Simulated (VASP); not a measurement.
# Cr (I4/mmm) in VASP: a series of runs

Runs on Cr. Level: PBEsol. Tasks: single point.

Everything below comes from runs of VASP 6.6.1. Logs are shortened: lines on timing, memory, paths and dates and some standing lists are left out, and cuts for length are marked.

**1. The cell of the first run**

It takes space group I4/mmm (No. 139, tetragonal). The conventional cell has a = 2.956 Å, b = 2.956 Å, c = 2.884 Å, α = 90.00°, β = 90.00°, γ = 90.00°. Cr (site symmetry 4/mmm) has 14 Cr at 2.54 to 2.96 Å within 3.4 Å.

**2. Single point, PBEsol (strain +0.025 along x and y, +0.000 along z)**

INCAR reads:

```
SYSTEM = Cr
PREC = Accurate
ENCUT = 520
EDIFF = 1E-6
ISMEAR = 0
SIGMA = 0.15
LREAL = .FALSE.
LASPH = .TRUE.
NELM = 80
ALGO = Fast
ISIF = 2
LWAVE = .FALSE.
LCHARG = .FALSE.
GGA = PS
NBANDS = 12
```

KPOINTS reads:

```
Automatic mesh
0
G
  24 24 24
  0 0 0
```

POSCAR reads:

```
Cr
1.0
   -1.4779987500      1.4779987500      1.4419500000
    1.4779987500     -1.4779987500      1.4419500000
    1.4779987500      1.4779987500     -1.4419500000
Cr
1
Direct
    0.0000000000      0.0000000000      0.0000000000
```

Potentials or basis: VASP PAW PBE potentials, release 64 (Cr_pv).

Run with:

```
$ cat potpaw_PBE.64/Cr_pv/POTCAR > POTCAR
$ mpirun -np 1 vasp_std > vasp.out
```

OUTCAR:

```text
SYSTEM = Cr
   PREC = Accurate
   ENCUT = 520
   EDIFF = 1E-6
   ISMEAR = 0
   LREAL = .FALSE.
   LASPH = .TRUE.
   NELM = 80
   ISIF = 2
   GGA = PS

 ion  position               nearest neighbor table
   1  0.000  0.000  0.000-

  LATTYP: Found a body centered tetragonal cell.
 ALAT       =     2.9559975000
 C/A-ratio  =     0.9756097561

  Lattice vectors:

 A1 = (  -1.4779987500,   1.4779987500,   1.4419500000)
 A2 = (   1.4779987500,  -1.4779987500,   1.4419500000)
 A3 = (   1.4779987500,   1.4779987500,  -1.4419500000)

Analysis of symmetry for initial positions (statically):
=====================================================================
 Subroutine PRICEL returns:
 Original cell was already a primitive cell.

 Routine SETGRP: Setting up the symmetry group for a
 body centered tetragonal supercell.

 Subroutine GETGRP returns: Found 16 space group operations
 (whereof 16 operations were pure point group operations)
 out of a pool of 16 trial point group operations.

The static configuration has the point symmetry D_4h.

Analysis of symmetry for dynamics (positions and initial velocities):
=====================================================================
 Subroutine PRICEL returns:
 Original cell was already a primitive cell.

 Routine SETGRP: Setting up the symmetry group for a
 body centered tetragonal supercell.

 Subroutine GETGRP returns: Found 16 space group operations
 (whereof 16 operations were pure point group operations)
 out of a pool of 16 trial point group operations.

The dynamic configuration has the point symmetry D_4h.

 Subroutine INISYM returns: Found 16 space group operations
 (whereof 16 operations are pure point group operations),
 and found     1 'primitive' translations

----------------------------------------------------------------------------------------

                                     Primitive cell

  volume of cell :      12.5996

  direct lattice vectors                    reciprocal lattice vectors
    -1.477998750  1.477998750  1.441950000     0.000000000  0.338295279  0.346752661
     1.477998750 -1.477998750  1.441950000     0.338295279  0.000000000  0.346752661
     1.477998750  1.477998750 -1.441950000     0.338295279  0.338295279  0.000000000

  length of vectors
     2.539326764  2.539326764  2.539326764     0.484438958  0.484438958  0.478421772

  position of ions in fractional coordinates (direct lattice)
     0.000000000  0.000000000  0.000000000

  ion indices of the primitive-cell ions
   primitive index   ion index
                 1           1

----------------------------------------------------------------------------------------

 KPOINTS: Automatic mesh

Automatic generation of k-mesh.
 Grid dimensions read from file:
 generate k-points for:   24   24   24

 Generating k-lattice:

  Cartesian coordinates                     Fractional coordinates (reciprocal lattice)
     0.000000000  0.014095637  0.014448028     0.041666667 -0.000000000  0.000000000
     0.014095637  0.000000000  0.014448028    -0.000000000  0.041666667  0.000000000
     0.014095637  0.014095637  0.000000000     0.000000000  0.000000000  0.041666667

  Length of vectors
     0.020184957  0.020184957  0.019934241

  Shift w.r.t. Gamma in fractional coordinates (k-lattice)
     0.000000000  0.000000000  0.000000000

 Subroutine IBZKPT returns following result:
 ===========================================

 Found   1063 irreducible k-points:

 Following reciprocal coordinates:
            Coordinates               Weight
  0.000000  0.000000  0.000000      1.000000
  0.041667  0.000000  0.000000      8.000000
  0.083333 -0.000000  0.000000      8.000000
  0.125000 -0.000000  0.000000      8.000000
  0.166667 -0.000000  0.000000      8.000000
  0.208333  0.000000 -0.000000      8.000000
[... 16 lines left out ...]
  0.416667  0.041667  0.000000     16.000000
  0.458333  0.041667 -0.000000     16.000000
 [... further k-points ...]
   k-points           NKPTS =   1063   k-points in BZ     NKDIM =   1063   number of bands    NBANDS=     12
   number of dos      NEDOS =    301   number of ions     NIONS =      1
   total plane-waves  NPLWV =   8000
   dimension x,y,z NGX =    20 NGY =   20 NGZ =   20
   dimension x,y,z NGXF=    40 NGYF=   40 NGZF=   40
   ions per type =               1
   NGX,Y,Z   is equivalent  to a cutoff of  13.09, 13.09, 13.09 a.u.
   NGXF,Y,Z  is equivalent  to a cutoff of  26.19, 26.19, 26.19 a.u.
 SYSTEM =  Cr
   PREC   = accura    normal or accurate (medium, high low for compatibility)
   ISTART =      0    job   : 0-new  1-cont  2-samecut
   ICHARG =      2    charge: 1-file 2-atom 10-const
   ISPIN  =      1    spin polarized calculation?
   LNONCOLLINEAR =      F non collinear calculations
   LSORBIT =      F    spin-orbit coupling
   LASPH  =      T    aspherical Exc in radial PAW
   ENCUT  =  520.0 eV  38.22 Ry    6.18 a.u.   4.72  4.72  4.72*2*pi/ulx,y,z
   NELM   =     80;   NELMIN=  2; NELMDL= -5     # of ELM steps
   EDIFF  = 0.1E-05   stopping-criterion for ELM
   LREAL  =      F    real-space projection
   EDIFFG = 0.1E-04   stopping-criterion for IOM
   NSW    =      0    number of steps for IOM
   IBRION =     -1    ionic relax: 0-MD 1-quasi-New 2-CG
   NFREE  =      0    steps in history (QN), initial steepest desc. (CG)
   ISIF   =      2    stress and relaxation
   ISYM   =      2    0-nonsym 1-usesym 2-fastsym
   POTIM  = 0.5000    time-step for ionic-motion
   TEBEG  =    0.0;   TEEND  =   0.0 temperature during run
   PSTRESS=    0.0 pullay stress
   NELECT =      12.0000    total number of electrons
   NUPDOWN=      -1.0000    fix difference up-down
   EMIN   =  10.00;   EMAX   =-10.00  energy-range for DOS
   EFERMI =   0.00;   METHOD = LEGACY
   ISMEAR =     0;   SIGMA  =   0.15  broadening in eV -4-tet -1-fermi 0-gaus
   EFERMI_NEDOS =   21; number of points for ismear=-14 and -15
   IALGO  =     68    algorithm
   IMIX   =      4    mixing-type and parameters
     AMIX     =   0.40;   BMIX     =  1.00
     AMIX_MAG =   1.60;   BMIX_MAG =  1.00
  volume/ion in A,a.u.               =      12.60        85.03
  Fermi-wavevector in a.u.,A,eV,Ry     =   1.610704  3.043790 35.298522  2.594368
  Thomas-Fermi vector in A             =   2.706212
   LORBIT       =      0    0 simple, 1 ext, 2 COOP (PROOUT), +10 PAW based schemes
   GGA     = PS    functional components
   LHFCALC =     F    Hartree Fock is set to
   AEXX    =    0.0000 exact exchange contribution
   IVDW    =     0    specifies the selected vdW correction
   LEPSILON=     F    determine dielectric tensor
   LRPA    =     F    only Hartree local field effects (RPA)
 non-spin polarized calculation
 RMM-DIIS sequential band-by-band and
 Gauss-broadening in eV      SIGMA  =   0.15
  energy-cutoff  :      520.00
  volume of cell :       12.60
 maximum number of plane-waves:       362
   NGX =  9   NGY =  9   NGZ =  9

 number of electron      12.0000007 magnetization

 Free energy of the ion-electron system (eV)
  ---------------------------------------------------
  ext. energy  EPLUGINS =         0.00000000
  ---------------------------------------------------
  free energy    TOTEN  =       -10.10428523 eV

  energy without entropy =      -10.09636242  energy(sigma->0) =      -10.10032383

 E-fermi :   9.6348     XC(G=0): -13.3310

 val. band max:        9.6290176314   @ k =  -0.2083  -0.3333   0.2083
 cond. band min:       9.6414303339   @ k =  -0.1250  -0.1667   0.0833
 fundamental gap:      0.0124127026
 Fermi energy:         9.6347898083

 k-point     1 :       0.0000    0.0000    0.0000
  band No.  band energies     occupation
      1     -33.0652      2.00000
      2     -33.0652      2.00000
      3     -33.0525      2.00000
      4       2.0768      2.00000
      5       8.7062      2.00000
      6       8.8917      2.00000
      7       8.8917      2.00000
      8      10.5303      0.00000
      9      10.7191      0.00000
     10      16.6713      0.00000
     11      31.0700      0.00000
     12      31.0715      0.00000

 k-point     2 :       0.0417    0.0000    0.0000
  band No.  band energies     occupation
      1     -33.0738      2.00000
      2     -33.0692      2.00000
      3     -33.0564      2.00000
      4       2.1485      2.00000
      5       8.7106      2.00000
      6       8.8868      2.00000
      7       8.9066      2.00000
      8      10.5259      0.00000
      9      10.6972      0.00000
     10      16.6712      0.00000
     11      30.9587      0.00000
     12      31.1121      0.00000

 k-point     3 :       0.0833   -0.0000    0.0000
  band No.  band energies     occupation
      1     -33.1082      2.00000
      2     -33.0807      2.00000
      3     -33.0587      2.00000
      4       2.3608      2.00000
      5       8.6698      2.00000
      6       8.8674      2.00000
      7       9.0064      2.00000
      8      10.5032      0.00000
      9      10.6526      0.00000
     10      16.6712      0.00000
     11      30.4788      0.00000
     12      31.2197      0.00000

 k-point     4 :       0.1250   -0.0000    0.0000
  band No.  band energies     occupation
      1     -33.1652      2.00000
      2     -33.0992      2.00000
      3     -33.0599      2.00000
      4       2.7043      2.00000
      5       8.5608      2.00000
      6       8.8216      2.00000
      7       9.2161      1.99992
      8      10.4472      0.00000
      9      10.6317      0.00000
     10      16.6712      0.00000
     11      29.5967      0.00000
     12      30.8495      0.00000

 k-point     5 :       0.1667   -0.0000    0.0000
  band No.  band energies     occupation
      1     -33.2394      2.00000
      2     -33.1231      2.00000
      3     -33.0609      2.00000
      4       3.1620      2.00000
      5       8.4093      2.00000
      6       8.7400      2.00000
      7       9.5122      1.75228
      8      10.3902      0.00000
      9      10.6419      0.00000
     10      16.6711      0.00000
     11      28.4179      0.00000
     12      30.2887      0.00000
[... 228 lines left out ...]
      1     -33.6262      2.00000
      2     -33.2515      2.00000
      3     -33.0715      2.00000
      4       5.4272      2.00000
      5       7.6407      2.00000
      6       8.9365      2.00000
      7      10.5359      0.00000
      8      10.9192      0.00000
      9      11.4445      0.00000
     10      16.6701      0.00000
     11      21.7089      0.00000
     12      26.8857      0.00000

 k-point    22 :       0.3750    0.0417   -0.0000
  band No.  band energies     occupation
      1     -33.6875      2.00000
      2     -33.2731      2.00000
      3     -33.0722      2.00000
      4       5.5788      2.00000
      5       7.5220      2.00000
      6       9.4305      1.94595
      7      10.6198      0.00000
      8      10.9841      0.00000
      9      11.8322      0.00000
     10      16.6693      0.00000
     11      20.3754      0.00000
     12      26.3945      0.00000

 k-point    23 :       0.4167    0.0417    0.0000
  band No.  band energies     occupation
      1     -33.7305      2.00000
      2     -33.2883      2.00000
      3     -33.0726      2.00000
      4       5.6262      2.00000
      5       7.4398      2.00000
      6       9.9254      0.00615
      7      10.6794      0.00000
      8      11.0606      0.00000
      9      12.1378      0.00000
     10      16.6681      0.00000
     11      19.3166      0.00000
     12      26.0540      0.00000

 k-point    24 :       0.4583    0.0417   -0.0000
  band No.  band energies     occupation
      1     -33.7525      2.00000
      2     -33.2963      2.00000
      3     -33.0727      2.00000
      4       5.6337      2.00000
      5       7.3981      2.00000
      6      10.2374      0.00000
      7      10.6812      0.00000
      8      11.1416      0.00000
      9      12.3162      0.00000
     10      16.6668      0.00000
     11      18.7090      0.00000
     12      25.8793      0.00000

 [... further k-points ...]
[... 5 lines left out ...]
  --------------------------------------------------------------------------------------
  -------------------------------------------------------------------------------------
  Total       -2.3046041     -2.3046041     -1.7446405      0.0000000      0.0000000      0.0000000
  in kB     -293.0546278   -293.0546278   -221.8493770      0.0000000      0.0000000      0.0000000
  external PRESSURE =    -269.3195442 kB  Pullay stress =       0.0000000 kB

 VOLUME and BASIS-vectors are now :
 -----------------------------------------------------------------------------
  energy-cutoff  :      520.00
  volume of cell :       12.60
      direct lattice vectors                 reciprocal lattice vectors
    -1.477998750  1.477998750  1.441950000     0.000000000  0.338295279  0.346752661
     1.477998750 -1.477998750  1.441950000     0.338295279  0.000000000  0.346752661
     1.477998750  1.477998750 -1.441950000     0.338295279  0.338295279  0.000000000

 POSITION                                       TOTAL-FORCE (eV/Angst)
 -----------------------------------------------------------------------------------
      0.00000      0.00000      0.00000         0.000000      0.000000     -0.000000
 -----------------------------------------------------------------------------------
    total drift:                                0.000000     -0.000000      0.000000

  FREE ENERGIE OF THE ION-ELECTRON SYSTEM (eV)
  ---------------------------------------------------
  free  energy   TOTEN  =       -10.1042852325 eV

  energy  without entropy=      -10.0963624192  energy(sigma->0) =      -10.10032383
```

It took 75 s on 1 thread of Intel Xeon Platinum 8488C (Sapphire Rapids), shared host; peak memory 0.26 GiB.

Results:

```
Free energy            : -10.1043 eV
Pressure               : -26.9 GPa
Band gap on the k mesh : zero (band 6 reaches 11.80 eV, above the bottom of band 7 at 8.88 eV)
```

Stress tensor (GPa, compression positive):
```
-29.31   0.00   0.00
  0.00 -29.31   0.00
  0.00   0.00 -22.18
```

Caveat: the cell differs from its parent crystal (strain +0.025 along x and y, +0.000 along z); the PAW data sets were made with another functional, which shifts forces and pressure a little; the run has no spin polarisation. Spin polarisation is off, so any magnetic state and its effect on volume and gap are missing.

[end of part 1 of 2]
